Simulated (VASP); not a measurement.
Set up this calculation in VASP 6.6.1, as the native input.

```yaml
Task: single point
Functional: r2SCAN
Potentials_or_basis: VASP PAW PBE potentials, release 64 (Ti_sv, O)
Cutoff: 520 eV
k_mesh: 6 × 6 × 8
Occupations: gaussian, width 0.05 eV
Spin: no spin polarisation
Hubbard_terms: Ti d U = 4.0 eV
Dipole_correction: no
Further_INCAR_settings: ALGO = Normal; EDIFF = 1e-06; NBANDS = 33
```

The system is TiO2.

```xyz
6
Lattice="4.5974 0.0000 0.0000 0.0000 4.5974 0.0000 0.0000 0.0000 3.1126" Properties=species:S:1:pos:R:3 pbc="T T T"
Ti    0.0000    0.0000    0.0000
Ti    2.2987    2.2987    1.5563
O     1.4028    1.4028    0.0000
O     0.8958    3.7015    1.5563
O     3.1945    3.1945    0.0000
O     3.7015    0.8958    1.5563
```

This cell differs from its parent crystal: strain +0.000 along x and y, +0.040 along z.

One way to write it, as run:

POSCAR

```
TiO2
1.0
    4.5973635523      0.0000000000      0.0000000000
    0.0000000000      4.5973635523      0.0000000000
    0.0000000000      0.0000000000      3.1125995552
Ti O
2 4
Direct
    0.0000000000      0.0000000000      0.0000000000
    0.5000000000      0.5000000000      0.5000000000
    0.3051400959      0.3051400959      0.0000000000
    0.1948599041      0.8051400959      0.5000000000
    0.6948599041      0.6948599041      0.0000000000
    0.8051400959      0.1948599041      0.5000000000
```

INCAR.step1

```
SYSTEM = TiO2
PREC = Accurate
ENCUT = 520
ISMEAR = 0
SIGMA = 0.05
LREAL = .False.
LASPH = .True.
NELM = 150
LMAXMIX = 4
LDAU = .True.
LDAUTYPE = 2
LDAUL = 2 -1
LDAUU = 4 0
LDAUJ = 0 0
NBANDS = 33
GGA = PE
ALGO = Normal
EDIFF = 1E-4
LWAVE = .True.
LCHARG = .False.
```

INCAR.step2

```
SYSTEM = TiO2
PREC = Accurate
ENCUT = 520
EDIFF = 1E-6
ISMEAR = 0
SIGMA = 0.05
LREAL = .False.
LASPH = .True.
NELM = 150
ALGO = Normal
ISIF = 2
LWAVE = .False.
LCHARG = .False.
LMAXMIX = 4
LDAU = .True.
LDAUTYPE = 2
LDAUL = 2 -1
LDAUU = 4 0
LDAUJ = 0 0
LDAUPRINT = 1
METAGGA = R2SCAN
LMIXTAU = .True.
NBANDS = 33
ISTART = 1
```

KPOINTS

```
Automatic mesh
0
Gamma
  6 6 8
  0 0 0
```

Potentials or basis: VASP PAW PBE potentials, release 64 (Ti_sv, O).

Command:

```console
$ cat potpaw_PBE.64/Ti_sv/POTCAR potpaw_PBE.64/O/POTCAR > POTCAR
$ cp INCAR.step1 INCAR
$ mpirun -np 1 vasp_std > vasp.out
$ cp INCAR.step2 INCAR
$ mpirun -np 1 vasp_std > vasp.out
```

It gave:

The pressure is -6.1 GPa. The largest force is 0.068 eV/Å. The band gap on the k mesh is 2.65 eV.

Caveat: the cell differs from its parent crystal (strain +0.000 along x and y, +0.040 along z); the stress differs along the axes, from -14 to -2 GPa; the PAW data sets were made with another functional, which shifts forces and pressure a little.

Run time: 5 min on 1 thread of Intel Xeon 8481C, on a shared host, peak memory 0.23 GiB.
